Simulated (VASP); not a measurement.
Crystal: LiCdSbS4.

```
Li Cd Sb S
1.0
   -10.20209    0.00000    0.00000
     0.00000   -5.03804    3.16017
     0.00000    5.03804    3.16017
Li Cd Sb S
2 2 2 8
Cartesian
  0.0000 0.0000 0.0000
  -5.1010 0.0000 0.0000
  -2.5505 -1.7043 2.7997
  -7.6516 1.7043 2.7997
  -2.5505 2.1946 3.0837
  -7.6516 -2.1946 3.0837
  -5.9519 -2.2631 4.3528
  -4.2502 2.2631 4.3528
  -9.3512 -2.2631 4.3528
  -0.8509 2.2631 4.3528
  -2.5505 -1.0358 5.1315
  -7.6516 1.0358 5.1315
  -2.5505 0.6670 1.6559
  -7.6516 -0.6670 1.6559
```

```yaml
Program: VASP 6.6.1
Task: relaxation of the atoms
Functional: PBE
Potentials_or_basis: VASP PAW PBE potentials, release 64 (Li_sv, Cd, Sb, S)
Cutoff: 520 eV
k_mesh: 3 × 5 × 5
Occupations: fermi-dirac, width 0.1 eV
Spin: no spin polarisation
```

At the start: pressure 19.2 GPa; volume 23.20 Å³/atom.

Problem. How do energy, volume and symmetry change on relaxing?

Solution. Over 65 steps the energy falls by 396.2 meV/atom at a fixed cell; space group Ama2 (No. 40, to 0.1 Å) before and after.

Step by step:
| step | energy change (eV) | largest force (eV/Å) | pressure (GPa) |
| --- | --- | --- | --- |
| 1 | 0.0000 | 6.8873 | 19.22 |
| 3 | -5.1375 | 0.8594 | 3.66 |
| 5 | -5.2605 | 0.5297 | 2.94 |
| 7 | -5.3358 | 0.3434 | 2.53 |
| 9 | -5.3718 | 0.1388 | 2.30 |
| 11 | -5.3770 | 0.1350 | 2.35 |
| 13 | -5.3818 | 0.1834 | 2.42 |
| 15 | -5.4073 | 0.1470 | 2.54 |
| 17 | -5.4031 | 0.4405 | 3.14 |
| 19 | -5.4398 | 0.2631 | 2.75 |
| 21 | -5.4629 | 0.2540 | 2.42 |
| 23 | -5.4789 | 0.2208 | 2.55 |
| 25 | -5.4983 | 0.3133 | 2.80 |
| 27 | -5.5137 | 0.2344 | 2.96 |
| 29 | -5.5253 | 0.2323 | 3.03 |
| 31 | -5.5377 | 0.0989 | 2.98 |
| 33 | -5.5421 | 0.0840 | 2.98 |
| 35 | -5.5437 | 0.0454 | 2.99 |
| 37 | -5.5448 | 0.0329 | 3.03 |
| 39 | -5.5452 | 0.0359 | 3.07 |
| 41 | -5.5455 | 0.0374 | 3.08 |
| 43 | -5.5458 | 0.0212 | 3.08 |
| 45 | -5.5459 | 0.0228 | 3.08 |
| 47 | -5.5462 | 0.0246 | 3.11 |
| 49 | -5.5463 | 0.0331 | 3.13 |
| 51 | -5.5464 | 0.0204 | 3.12 |
| 53 | -5.5465 | 0.0152 | 3.10 |
| 55 | -5.5466 | 0.0220 | 3.09 |
| 57 | -5.5468 | 0.0286 | 3.09 |
| 59 | -5.5469 | 0.0145 | 3.09 |
| 61 | -5.5469 | 0.0145 | 3.09 |
| 63 | -5.5470 | 0.0144 | 3.09 |
| 65 | -5.5470 | 0.0063 | 3.09 |

Final structure:
```yaml
crystal:
  lattice:
    - [-10.20209, 0.00000, 0.00000]
    - [0.00000, -5.03804, 3.16017]
    - [0.00000, 5.03804, 3.16017]
  atoms:
    - { symbol: Li, position: [0.00000, 0.90259, 0.90259] }
    - { symbol: Li, position: [0.50000, 0.90259, 0.90259] }
    - { symbol: Cd, position: [0.25000, 0.63560, 0.28613] }
    - { symbol: Cd, position: [0.75000, 0.28613, 0.63560] }
    - { symbol: Sb, position: [0.25000, 0.29966, 0.70008] }
    - { symbol: Sb, position: [0.75000, 0.70008, 0.29966] }
    - { symbol: S, position: [0.56755, 0.94707, 0.51836] }
    - { symbol: S, position: [0.43245, 0.51836, 0.94707] }
    - { symbol: S, position: [0.93245, 0.94707, 0.51836] }
    - { symbol: S, position: [0.06755, 0.51836, 0.94707] }
    - { symbol: S, position: [0.25000, 0.91464, 0.73846] }
    - { symbol: S, position: [0.75000, 0.73846, 0.91464] }
    - { symbol: S, position: [0.25000, 0.18084, 0.27286] }
    - { symbol: S, position: [0.75000, 0.27286, 0.18084] }
```

Caveat: the cutoff is under 1.25 times the usual one of these potentials, so pressure, stress and relaxed cells hold a basis-set (Pulay) error.

Time and hardware: the PBE relaxation behind this (14 atoms in its input) took 83 min of wall time on 4 MPI ranks of Intel Xeon Platinum 8259CL (Skylake/Cascade Lake). Command: `mpirun -np 4 vasp_std > vasp.out`. The host was shared, so the time is rough.
